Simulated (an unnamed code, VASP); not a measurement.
**AlN in VASP and in the unnamed code**

File INCAR:

```
SYSTEM = AlN
  PREC = Accurate
  ENCUT = 600
  EDIFF = 1E-6
  ISMEAR = 0
  SIGMA = 0.01
  LREAL = .FALSE.
  LASPH = .TRUE.
  NELM = 120
  ALGO = Normal
  ISIF = 2
  LWAVE = .FALSE.
  LCHARG = .FALSE.
  GGA = PS
  NBANDS = 11
  GGA_COMPAT = .FALSE.
```

Contents of KPOINTS:

```
regular mesh
0
G
  12 12 12
  0 0 0
```

File POSCAR:

```
AlN
1.0
    0.0000000000      2.1886889933      2.1886889933
    2.1886889933      0.0000000000      2.1886889933
    2.1886889933      2.1886889933      0.0000000000
Al N
1 1
Direct
    0.0000000000      0.0000000000      0.0000000000
    0.2500000000      0.2500000000      0.2500000000
```

Input for the unnamed code:

```yaml
crystal:
  lattice:
    - [0.0, 2.1886889933, 2.1886889933]
    - [2.1886889933, 0.0, 2.1886889933]
    - [2.1886889933, 2.1886889933, 0.0]
  atoms:
    - { symbol: Al, position: [0.0, 0.0, 0.0] }
    - { symbol: "N", position: [0.25, 0.25, 0.25] }
basis:
  ecutwfc: 420
kpoints:
  mp_grid: { grid: [12, 12, 12] }
  band_path:
    path:
      - [0.0, 0.0, 0.0]
      - [0.0, 0.0, 0.0]
      - [0.0, 0.0, 0.0]
      - [0.0, 0.0, 0.0]
      - [0.0, 0.0, 0.0]
      - [0.0, 0.0, 0.0]
      - [0.0, 0.0, 0.0]
      - [0.0, 0.0, 0.0]
      - [0.0, 0.0, 0.0]
      - [0.0, 0.0, 0.0]
      - [0.0, 0.0, 0.0]
      - [0.0, 0.0, 0.0]
      - [0.0, 0.0, 0.0]
      - [0.0, 0.0, 0.0]
      - [0.0, 0.0, 0.0]
      - [0.0, 0.0, 0.0]
      - [0.0, 0.0, 0.0]
      - [0.0, 0.0, 0.0]
      - [0.0, 0.0, 0.0]
      - [0.0, 0.0, 0.0]
      - [0.0, 0.0, 0.0]
      - [0.0, 0.0, 0.0]
      - [0.0, 0.0, 0.0]
      - [0.0, 0.0, 0.0]
      - [0.0, 0.0, 0.0]
      - [0.0, 0.0, 0.0]
      - [0.3, 0.3, 0.0]
      - [0.3166666667, 0.3166666667, 0.0]
      - [0.3333333333, 0.3333333333, 0.0]
      - [0.35, 0.35, 0.0]
      - [0.3666666667, 0.3666666667, 0.0]
      - [0.3833333333, 0.3833333333, 0.0]
      - [0.4, 0.4, 0.0]
      - [0.4166666667, 0.4166666667, 0.0]
      - [0.4333333333, 0.4333333333, 0.0]
      - [0.45, 0.45, 0.0]
      - [0.4666666667, 0.4666666667, 0.0]
      - [0.4833333333, 0.4833333333, 0.0]
      - [0.5, 0.5, 0.0]
      - [0.5, 0.5, 0.5]
      - [0.5, 0.5, 0.5]
      - [0.5, 0.5, 0.5]
      - [0.5, 0.5, 0.5]
      - [0.5, 0.5, 0.5]
      - [0.5, 0.5, 0.5]
      - [0.5, 0.5, 0.5]
      - [0.5, 0.5, 0.5]
      - [0.5, 0.5, 0.5]
      - [0.5, 0.5, 0.5]
      - [0.5, 0.5, 0.5]
      - [0.5, 0.5, 0.5]
      - [0.5, 0.5, 0.5]
    npoints: 1
hamiltonian:
  xc: pbesol
  pseudopotentials: { kind: paw, paw: { folder: soft_1 } }
scf:
  occupations: { method: fixed }
  n_extra_bands: 5
output:
  eigenvalues: true
```

Alike in both runs: task single point; functional PBEsol; k mesh 12 × 12 × 12; no spin polarisation.

|  | VASP | unnamed code |
| --- | --- | --- |
| version | VASP 6.6.1 | unnamed code |
| potentials or method | VASP PAW PBE potentials, release 64 (Al, N) | scalar-relativistic, plane waves, PAW |
| plane-wave cutoff (eV) | 600 | 420 |
| occupations | gaussian, width 0.01 eV | fixed |
| valence electrons in the cell | 8 | 8 |

|  | VASP | unnamed code | unnamed code less VASP |
| --- | --- | --- | --- |
| gap on the k mesh at the Fermi level (eV) | 3.18 | 3.19 | +0.007 |
| least direct gap on the mesh (eV) | 4.08 | 4.06 | -0.016 |

VASP's potentials were made for PBE, not for PBEsol, and the unnamed code warns of the same on its side.

Run times:

- unnamed code: 2.3 s of wall time on 4 threads of an AMD EPYC 7R43 (Zen 3), started by `dft run input.yaml --threads 4 --pin off --max-ram 10240MiB --backend cpu --events-out ev --progress --plain --runs-dir out`.

Each run was timed once on a host shared with other jobs, which can slow it. A time includes anything else that the run computed. The unnamed code was a development build.
